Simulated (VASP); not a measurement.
# Li2Se (Fm-3m) in VASP: further runs

Runs on Li2Se. Level: PBEsol. Tasks: elastic constants.

All numbers are computed with VASP 6.6.1; they aren't measurements. Logs are shortened: lines on timing, memory, paths and dates and some standing lists are left out, and cuts for length are marked.

## (1) The cell of the first run

Symmetry: Fm-3m, No. 225, cubic system. Conventional cell: a = 5.454 Å, b = 5.454 Å, c = 5.454 Å, α = 90.00°, β = 90.00°, γ = 90.00°. Li (site symmetry -43m) has 4 Se at 2.36 Å and 6 Li at 2.73 Å within 3.1 Å. Se (site symmetry m-3m) has 8 Li at 2.36 Å within 3.1 Å.

## (2) Elastic constants, PBEsol

INCAR reads:

```
  PREC = Accurate
  ENCUT = 750
  EDIFF = 1E-8
  ISMEAR = 0
  SIGMA = 0.01
  LREAL = False
  LASPH = True
  NELM = 120
  ALGO = Normal
  ISIF = 3
  LWAVE = False
  LCHARG = True
  GGA = PS
  NBANDS = 13
  IBRION = 6
  NFREE = 2
  POTIM = 0.015
  NSW = 1
  GGA_COMPAT = False
```

KPOINTS reads:

```
Automatic mesh
0
Gamma
  6 6 6
```

POSCAR reads:

```
Li2Se
1.0
    0.0000000000      2.7272439421      2.7272439421
    2.7272439421      0.0000000000      2.7272439421
    2.7272439421      2.7272439421      0.0000000000
Li Se
2 1
Direct
    0.2500000000      0.2500000000      0.2500000000
    0.7500000000      0.7500000000      0.7500000000
    0.0000000000      0.0000000000      0.0000000000
```

Potentials or basis: VASP PAW PBE potentials, release 64 (Li_sv, Se).

The run is started by

```sh
cat potpaw_PBE.64/Li_sv/POTCAR potpaw_PBE.64/Se/POTCAR > POTCAR
mpirun -np 1 vasp_std > vasp.out
```

OUTCAR:

```text
PREC = Accurate
   ENCUT = 750
   EDIFF = 1E-8
   ISMEAR = 0
   LREAL = False
   LASPH = True
   NELM = 120
   ISIF = 3
   GGA = PS
   IBRION = 6
   NFREE = 2
   POTIM = 0.015
   NSW = 1

 ion  position               nearest neighbor table
   1  0.250  0.250  0.250-   3 2.36   3 2.36   3 2.36   3 2.36
   2  0.750  0.750  0.750-   3 2.36   3 2.36   3 2.36   3 2.36
   3  0.000  0.000  0.000-   1 2.36   2 2.36   2 2.36   2 2.36   2 2.36   1 2.36   1 2.36   1 2.36

  LATTYP: Found a face centered cubic cell.
 ALAT       =     5.4544878842

  Lattice vectors:

 A1 = (   0.0000000000,   2.7272439421,   2.7272439421)
 A2 = (   2.7272439421,   0.0000000000,   2.7272439421)
 A3 = (   2.7272439421,   2.7272439421,   0.0000000000)

Analysis of symmetry for initial positions (statically):
=====================================================================
 Subroutine PRICEL returns:
 Original cell was already a primitive cell.

 Routine SETGRP: Setting up the symmetry group for a
 face centered cubic supercell.

 Subroutine GETGRP returns: Found 48 space group operations
 (whereof 48 operations were pure point group operations)
 out of a pool of 48 trial point group operations.

The static configuration has the point symmetry O_h .

Analysis of symmetry for dynamics (positions and initial velocities):
=====================================================================
 Subroutine PRICEL returns:
 Original cell was already a primitive cell.

 Routine SETGRP: Setting up the symmetry group for a
 face centered cubic supercell.

 Subroutine GETGRP returns: Found 48 space group operations
 (whereof 48 operations were pure point group operations)
 out of a pool of 48 trial point group operations.

The dynamic configuration has the point symmetry O_h .

 Subroutine INISYM returns: Found 48 space group operations
 (whereof 48 operations are pure point group operations),
 and found     1 'primitive' translations

----------------------------------------------------------------------------------------

                                     Primitive cell

  volume of cell :      40.5697

  direct lattice vectors                    reciprocal lattice vectors
     0.000000000  2.727243942  2.727243942    -0.183335268  0.183335268  0.183335268
     2.727243942  0.000000000  2.727243942     0.183335268 -0.183335268  0.183335268
     2.727243942  2.727243942  0.000000000     0.183335268  0.183335268 -0.183335268

  length of vectors
     3.856905371  3.856905371  3.856905371     0.317546000  0.317546000  0.317546000

  position of ions in fractional coordinates (direct lattice)
     0.250000000  0.250000000  0.250000000
     0.750000000  0.750000000  0.750000000
     0.000000000  0.000000000  0.000000000

  ion indices of the primitive-cell ions
   primitive index   ion index
                 1           1
                 2           2
                 3           3

----------------------------------------------------------------------------------------

 KPOINTS: Automatic mesh

Automatic generation of k-mesh.
 Grid dimensions read from file:
 generate k-points for:    6    6    6

 Generating k-lattice:

  Cartesian coordinates                     Fractional coordinates (reciprocal lattice)
    -0.030555878  0.030555878  0.030555878     0.166666667  0.000000000  0.000000000
     0.030555878 -0.030555878  0.030555878     0.000000000  0.166666667  0.000000000
     0.030555878  0.030555878 -0.030555878     0.000000000  0.000000000  0.166666667

  Length of vectors
     0.052924333  0.052924333  0.052924333

  Shift w.r.t. Gamma in fractional coordinates (k-lattice)
     0.000000000  0.000000000  0.000000000

 Subroutine IBZKPT returns following result:
 ===========================================

 Found     16 irreducible k-points:

 Following reciprocal coordinates:
            Coordinates               Weight
  0.000000  0.000000  0.000000      1.000000
  0.166667  0.000000  0.000000      8.000000
[... 56 lines left out ...]
   LORBIT       =      0    0 simple, 1 ext, 2 COOP (PROOUT), +10 PAW based schemes
   GGA     = PS    functional components
   LHFCALC =     F    Hartree Fock is set to
   AEXX    =    0.0000 exact exchange contribution
   IVDW    =     0    specifies the selected vdW correction
   LEPSILON=     F    determine dielectric tensor
   LRPA    =     F    only Hartree local field effects (RPA)
 finite differences with symmetry
 non-spin polarized calculation
 Gauss-broadening in eV      SIGMA  =   0.01
  energy-cutoff  :      750.00
  volume of cell :       40.57
 maximum number of plane-waves:      1917
 NGX is ok and might be reduce to    36
   NGX = 17   NGY = 17   NGZ = 17

--------------------------------------- Ionic step        1  -------------------------------------------

 number of electron      12.0000004 magnetization

 Free energy of the ion-electron system (eV)
  ---------------------------------------------------
[... 51 lines left out ...]
      1     -40.8982      2.00000
      2     -40.8180      2.00000
      3      -9.4753      2.00000
      4       2.8671      2.00000
      5       2.8671      2.00000
      6       2.8681      2.00000
      7       7.4826      0.00000
      8       8.4453      0.00000
      9       8.4458      0.00000
     10       8.4458      0.00000
     11      14.2833      0.00000
     12      14.2877      0.00000
     13      14.7375      0.00000
[... 354 lines left out ...]
  band No.  band energies     occupation
      1     -40.8551      2.00000
      2     -40.8551      2.00000
      3      -8.7020      2.00000
      4      -0.4778      2.00000
      5       0.2404      2.00000
      6       1.3486      2.00000
      7       7.5301      0.00000
      8      11.5633      0.00000
      9      12.0893      0.00000
     10      12.5356      0.00000
     11      12.5781      0.00000
     12      13.7545      0.00000
     13      18.2699      0.00000

 [... further k-points ...]

------------------------ aborting loop because EDIFF is reached ----------------------------------------

  FORCE on cell =-STRESS in cart. coord.  units (eV):
  Direction    XX          YY          ZZ          XY          YZ          ZX
  --------------------------------------------------------------------------------------
  -------------------------------------------------------------------------------------
  Total        3.8475337      3.8508760      3.8508760     -0.0000000      0.0000000      0.0000000
  in kB      151.9466280    152.0786215    152.0786215     -0.0000000      0.0000000      0.0000000
  external PRESSURE =     152.0346236 kB  Pullay stress =       0.0000000 kB
[... 18 lines left out ...]
  FREE ENERGIE OF THE ION-ELECTRON SYSTEM (eV)
  ---------------------------------------------------
  free  energy   TOTEN  =       -11.0912859646 eV

  energy  without entropy=      -11.0912859646  energy(sigma->0) =      -11.09128596

 INTERNAL STRAIN TENSORS FROM STRAINED CELLS
 ============================================

 INTERNAL STRAIN TENSOR FOR ION    1 for displacements in x,y,z  (eV/Angst):
          X           Y           Z          XY          YZ          ZX
  --------------------------------------------------------------------------------
  x    -0.00000    -0.00000    -0.00000    -0.00000    -4.95151     0.00000
  y    -0.00000     0.00000     0.00000    -0.00000    -0.00000    -4.95108
  z    -0.00000    -0.00000    -0.00000    -4.94926    -0.00000     0.00000

 INTERNAL STRAIN TENSORS FROM DISPLACED ATOMS
 ============================================

 INTERNAL STRAIN TENSOR FOR ION    1 for displacements in x,y,z  (eV/Angst):
          X           Y           Z          XY          YZ          ZX
  --------------------------------------------------------------------------------
  x    -0.00000     0.00000     0.00000     0.00000    -4.94996     0.00000
  y     0.00000     0.00000     0.00000     0.00000     0.00000    -4.94996
  z     0.00000     0.00000     0.00000    -4.94996     0.00000     0.00000

 INTERNAL STRAIN TENSOR FOR ION    3 for displacements in x,y,z  (eV/Angst):
          X           Y           Z          XY          YZ          ZX
  --------------------------------------------------------------------------------
  x     0.00000     0.00000     0.00000     0.00000     0.00000     0.00000
  y     0.00000     0.00000     0.00000     0.00000     0.00000     0.00000
  z     0.00000     0.00000     0.00000     0.00000     0.00000     0.00000

 Eigenvectors and eigenvalues of the dynamical matrix
 ----------------------------------------------------

   1 f  =   14.470340 THz    90.919830 2PiTHz  482.678598 cm-1    59.844492 meV
             X         Y         Z           dx          dy          dz
      1.363622  1.363622  1.363622     0.000000    0.000000   -0.707107
      4.090866  4.090866  4.090866    -0.000000    0.000000    0.707107
      0.000000  0.000000  0.000000    -0.000000   -0.000000   -0.000000
[... 43 lines left out ...]
   9 f/i=    0.001346 THz     0.008454 2PiTHz    0.044881 cm-1     0.005565 meV
             X         Y         Z           dx          dy          dz
      1.363622  1.363622  1.363622     0.273195    0.026679    0.002850
      4.090866  4.090866  4.090866     0.273195    0.026679    0.002850
      0.000000  0.000000  0.000000     0.917156    0.089565    0.009568

--------------------------------------------------------------------------------------------------------

 ELASTIC MODULI CONTR FROM IONIC RELAXATION (kBar)
 Direction    XX          YY          ZZ          XY          YZ          ZX
 --------------------------------------------------------------------------------
 XX          -0.0000      0.0000      0.0000     -0.0000     -0.0000     -0.0000
 YY           0.0000     -0.0000      0.0000     -0.0000      0.0000      0.0000
 ZZ           0.0000      0.0000     -0.0000      0.0000      0.0000     -0.0000
 XY          -0.0000     -0.0000      0.0000   -322.2318     -0.0000      0.0000
 YZ          -0.0000      0.0000      0.0000     -0.0000   -322.2318     -0.0000
 ZX          -0.0000      0.0000     -0.0000      0.0000     -0.0000   -322.2318
 --------------------------------------------------------------------------------

 TOTAL ELASTIC MODULI (kBar)
 Direction    XX          YY          ZZ          XY          YZ          ZX
 --------------------------------------------------------------------------------
 XX        1115.3041    551.0949    551.0949      0.0000      0.0000      0.0000
 YY         551.0949   1115.3041    551.0949     -0.0000      0.0000     -0.0000
 ZZ         551.0949    551.0949   1115.3041      0.0000     -0.0000      0.0000
 XY           0.0000     -0.0000      0.0000    418.8106     -0.0000      0.0000
 YZ           0.0000      0.0000     -0.0000     -0.0000    418.8106     -0.0000
 ZX           0.0000     -0.0000      0.0000      0.0000     -0.0000    418.8106
 --------------------------------------------------------------------------------
```

Run time: 9.5 min. Hardware: 1 thread of Intel Xeon Platinum 8259CL at 2.50GHz (Skylake/Cascade Lake), shared host; peak memory 0.29 GiB.

Results:

```
Elastic constants C11, C12, C44                         : 127, 70, 42 GPa
Voigt bulk modulus                                      : 89 GPa
Highest phonon frequency at Γ, LO-TO splitting left out : 483 cm⁻¹
```

Phonon frequencies in cm⁻¹ (negative: imaginary):
| q point | frequencies |
| --- | --- |
| (0.000, 0.000, 0.000) | 0 0 0 431 431 431 483 483 483 |

Elastic tensor in Voigt notation (GPa, in the Cartesian axes of the cell as first typed):
```
127  70  70   0   0   0
 70 127  70   0   0   0
 70  70 127   0   0   0
  0   0   0  42   0   0
  0   0   0   0  42   0
  0   0   0   0   0  42
```

Clamped-ion elastic tensor (GPa):
```
127  70  70   0   0   0
 70 127  70   0   0   0
 70  70 127   0   0   0
  0   0   0  74   0   0
  0   0   0   0  74   0
  0   0   0   0   0  74
```

Pressure term: the cell is under a pressure of 15.2 GPa, the mean of the first three numbers on OUTCAR's first "in kB" line. That line isn't among those quoted here. With IBRION = 6, VASP's tables follow a convention in which the nine constants of the upper-left block (C11, C12, …, C33) lack the cell's pressure, while stability, moduli and sound speeds follow from the slopes of stress against strain, which include it. So 15.2 GPa was added to those nine, and the others, such as C44, are unchanged. That makes C11 127 GPa in place of 112, and the Voigt bulk modulus 89 GPa in place of 74. The table in the OUTCAR excerpt is as VASP printed it.

Caveat: the cell is under stress, which shifts elastic constants; the PAW data sets were made with another functional, which shifts forces and pressure a little.

## (3) Elastic constants, PBEsol

This run uses another cell than the first one, of 14.42 Å³/atom.

INCAR reads:

```
PREC = Accurate ; ENCUT = 750
EDIFF = 1E-8 ; ISMEAR = 0
SIGMA = 0.01 ; LREAL = F
LASPH = T ; NELM = 120
ALGO = Normal ; ISIF = 3
LWAVE = F ; LCHARG = T
GGA = PS ; IBRION = 6
NFREE = 2 ; POTIM = 0.015
NSW = 1 ; GGA_COMPAT = F
```

KPOINTS is that of step 2.

POSCAR reads:

```
Li2Se
1.0
    0.0000000000      2.7861298648      2.7861298648
    2.7861298648      0.0000000000      2.7861298648
    2.7861298648      2.7861298648      0.0000000000
Li Se
2 1
Direct
    0.2500000000      0.2500000000      0.2500000000
    0.7500000000      0.7500000000      0.7500000000
    0.0000000000      0.0000000000      0.0000000000
```

Potentials or basis: VASP PAW PBE potentials, release 64 (Li_sv, Se).

The run is started by

```sh
cat potpaw_PBE.64/Li_sv/POTCAR potpaw_PBE.64/Se/POTCAR > POTCAR
mpirun -np 1 vasp_std > vasp.out
```

Wall time 9.2 min (1 thread of Intel Xeon Platinum 8259CL at 2.50GHz (Skylake/Cascade Lake), shared host); peak memory 0.26 GiB.

The run converged. Its results:

```yaml
Elastic_constants_C11_C12_C44: 109, 54, 39 GPa
Voigt_bulk_modulus: 72 GPa
Highest_phonon_frequency_at_Γ_LO-TO_splitting_left_out: 446 cm⁻¹
```

Phonon frequencies in cm⁻¹ (negative: imaginary):
```tsv
q point	frequencies
(0.000, 0.000, 0.000)	0 0 0 393 393 393 446 446 446
```

Elastic tensor in Voigt notation (GPa, in the Cartesian axes of the cell as first typed):
```
109  54  54   0   0   0
 54 109  54   0   0   0
 54  54 109   0   0   0
  0   0   0  39   0   0
  0   0   0   0  39   0
  0   0   0   0   0  39
```

Clamped-ion elastic tensor (GPa):
```
109  54  54   0   0   0
 54 109  54   0   0   0
 54  54 109   0   0   0
  0   0   0  61   0   0
  0   0   0   0  61   0
  0   0   0   0   0  61
```

Pressure term: here the cell is under a pressure of 10.1 GPa, so 10.1 GPa was added to the nine constants of the upper-left block (C11, C12, …, C33). That makes C11 109 GPa in place of 99, and the Voigt bulk modulus 72 GPa in place of 62.

Caveat: the cell is under stress, which shifts elastic constants; the PAW data sets were made with another functional, which shifts forces and pressure a little.

## (4) Elastic constants, PBEsol

This run uses another cell than the first one, of 15.08 Å³/atom.

INCAR reads:

```
SYSTEM = Li2Se
PREC = Accurate ; ENCUT = 750
EDIFF = 1E-8 ; ISMEAR = 0
SIGMA = 0.01 ; LREAL = .False.
LASPH = .True. ; NELM = 120
ALGO = Normal ; ISIF = 3
LWAVE = .False. ; LCHARG = .True.
GGA = PS ; IBRION = 6
NFREE = 2 ; POTIM = 0.015
NSW = 1 ; GGA_COMPAT = .False.
```

KPOINTS reads:

```
Automatic mesh
0
Gamma
  6 6 6
  0 0 0
```

POSCAR reads:

```
Li2Se
1.0
    0.0000000000      2.8280258228      2.8280258228
    2.8280258228      0.0000000000      2.8280258228
    2.8280258228      2.8280258228      0.0000000000
Li Se
2 1
Direct
    0.2500000000      0.2500000000      0.2500000000
    0.7500000000      0.7500000000      0.7500000000
    0.0000000000      0.0000000000      0.0000000000
```

The run is started by

```sh
cat potpaw_PBE.64/Li_sv/POTCAR potpaw_PBE.64/Se/POTCAR > POTCAR
mpirun -np 1 vasp_std > vasp.out
```

Wall time 8.9 min (1 thread of Intel Xeon Platinum 8259CL at 2.50GHz (Skylake/Cascade Lake), shared host); peak memory 0.26 GiB.

Results (log left out):

- Elastic constants C11, C12, C44: 98, 44, 37 GPa
- Voigt bulk modulus: 62 GPa
- Highest phonon frequency at Γ, LO-TO splitting left out: 423 cm⁻¹

Phonon frequencies in cm⁻¹ (negative: imaginary):
```csv
q point,frequencies
"(0.000, 0.000, 0.000)",0 0 0 367 367 367 423 423 423
```

Elastic tensor in Voigt notation (GPa, in the Cartesian axes of the cell as first typed):
```
98 44 44  0  0  0
44 98 44  0  0  0
44 44 98  0  0  0
 0  0  0 37  0  0
 0  0  0  0 37  0
 0  0  0  0  0 37
```

Clamped-ion elastic tensor (GPa):
```
98 44 44  0  0  0
44 98 44  0  0  0
44 44 98  0  0  0
 0  0  0 53  0  0
 0  0  0  0 53  0
 0  0  0  0  0 53
```

Pressure term: here the cell is under a pressure of 7.1 GPa, so 7.1 GPa was added to the nine constants of the upper-left block (C11, C12, …, C33). That makes C11 98 GPa in place of 91, and the Voigt bulk modulus 62 GPa in place of 55.

Caveat: the cell is under stress, which shifts elastic constants; the PAW data sets were made with another functional, which shifts forces and pressure a little.

## (5) Elastic constants, PBEsol

This run uses another cell than the first one, of 15.93 Å³/atom.

INCAR reads:

```
ALGO     = Normal         # electronic algorithm
EDIFF    = 1E-8           # SCF threshold, eV
ENCUT    = 750            # plane-wave cutoff, eV
GGA      = PS             # functional
GGA_COMPAT= F            
IBRION   = 6              # ionic algorithm
ISIF     = 3              # what is computed and relaxed
ISMEAR   = 0              # smearing method
LASPH    = T              # aspherical terms in the spheres
LCHARG   = F              # write CHGCAR
LREAL    = F              # projectors in reciprocal space
LWAVE    = F              # write WAVECAR
NBANDS   = 13             # bands
NELM     = 120            # most SCF steps
NFREE    = 2            
NSW      = 1              # ionic steps
POTIM    = 0.015          # step
PREC     = Accurate       # precision mode
SIGMA    = 0.01           # smearing width, eV
```

KPOINTS reads:

```
k-points
0
Gamma
  6 6 6
```

POSCAR reads:

```
Li2Se
1.0
    0.0000000000      2.8805389543      2.8805389543
    2.8805389543      0.0000000000      2.8805389543
    2.8805389543      2.8805389543      0.0000000000
Li Se
2 1
Direct
    0.2500000000      0.2500000000      0.2500000000
    0.7500000000      0.7500000000      0.7500000000
    0.0000000000      0.0000000000      0.0000000000
```

The run is started by

```sh
cat potpaw_PBE.64/Li_sv/POTCAR potpaw_PBE.64/Se/POTCAR > POTCAR
mpirun -np 1 vasp_std > vasp.out
```

Wall time 10 min (1 thread of Intel Xeon Platinum 8259CL at 2.50GHz (Skylake/Cascade Lake), shared host); peak memory 0.32 GiB.

The run converged. Its results:

* Elastic constants C11, C12, C44: 86, 33, 34 GPa
* Voigt bulk modulus: 51 GPa
* Highest phonon frequency at Γ, LO-TO splitting left out: 396 cm⁻¹

Phonon frequencies in cm⁻¹ (negative: imaginary):
```tsv
q point	frequencies
(0.000, 0.000, 0.000)	0 0 0 337 337 337 396 396 396
```

Elastic tensor in Voigt notation (GPa, in the Cartesian axes of the cell as first typed):
```
86 33 33  0  0  0
33 86 33  0  0  0
33 33 86  0  0  0
 0  0  0 34  0  0
 0  0  0  0 34  0
 0  0  0  0  0 34
```

Clamped-ion elastic tensor (GPa):
```
86 33 33  0  0  0
33 86 33  0  0  0
33 33 86  0  0  0
 0  0  0 45  0  0
 0  0  0  0 45  0
 0  0  0  0  0 45
```

Pressure term: here the cell is under a pressure of 4.0 GPa, so 4.0 GPa was added to the nine constants of the upper-left block (C11, C12, …, C33). That makes C11 86 GPa in place of 82, and the Voigt bulk modulus 51 GPa in place of 47.

Caveat: the cell is under stress, which shifts elastic constants; the PAW data sets were made with another functional, which shifts forces and pressure a little.

## (6) Elastic constants, PBEsol

This run uses another cell than the first one, of 16.63 Å³/atom.

INCAR reads:

```
PREC = Accurate
ENCUT = 750
EDIFF = 1E-8
ISMEAR = 0
SIGMA = 0.01
LREAL = F
LASPH = T
NELM = 120
ALGO = Normal
ISIF = 3
LWAVE = F
LCHARG = F
GGA = PS
IBRION = 6
NFREE = 2
POTIM = 0.015
NSW = 1
GGA_COMPAT = F
```

KPOINTS reads:

```
Automatic mesh
0
Gamma
  6 6 6
```

POSCAR reads:

```
Li2Se
1.0
    0.0000000000      2.9217569885      2.9217569885
    2.9217569885      0.0000000000      2.9217569885
    2.9217569885      2.9217569885      0.0000000000
Li Se
2 1
Direct
    0.2500000000      0.2500000000      0.2500000000
    0.7500000000      0.7500000000      0.7500000000
    0.0000000000      0.0000000000      0.0000000000
```

Potentials or basis: VASP PAW PBE potentials, release 64 (Li_sv, Se).

The run is started by

```sh
cat potpaw_PBE.64/Li_sv/POTCAR potpaw_PBE.64/Se/POTCAR > POTCAR
mpirun -np 1 vasp_std > vasp.out
```

It took 4.3 min on 1 thread of Intel Xeon 6975P-C (Granite Rapids), shared host; peak memory 0.3 GiB.

The run converged. Its results:

| Item | Value |
| --- | --- |
| Elastic constants C11, C12, C44 | 78, 26, 32 GPa |
| Voigt bulk modulus | 44 GPa |
| Highest phonon frequency at Γ, LO-TO splitting left out | 374 cm⁻¹ |

Phonon frequencies in cm⁻¹ (negative: imaginary):
```csv
q point,frequencies
"(0.000, 0.000, 0.000)",0 0 0 314 314 314 374 374 374
```

Elastic tensor in Voigt notation (GPa, in the Cartesian axes of the cell as first typed):
```
78 26 26  0  0  0
26 78 26  0  0  0
26 26 78  0  0  0
 0  0  0 32  0  0
 0  0  0  0 32  0
 0  0  0  0  0 32
```

Clamped-ion elastic tensor (GPa):
```
78 26 26  0  0  0
26 78 26  0  0  0
26 26 78  0  0  0
 0  0  0 39  0  0
 0  0  0  0 39  0
 0  0  0  0  0 39
```

Pressure term: here the cell is under a pressure of 2.0 GPa, so 2.0 GPa was added to the nine constants of the upper-left block (C11, C12, …, C33). That makes C11 78 GPa in place of 76, and the Voigt bulk modulus 44 GPa in place of 42.

Caveat: the cell is under stress, which shifts elastic constants; the PAW data sets were made with another functional, which shifts forces and pressure a little.
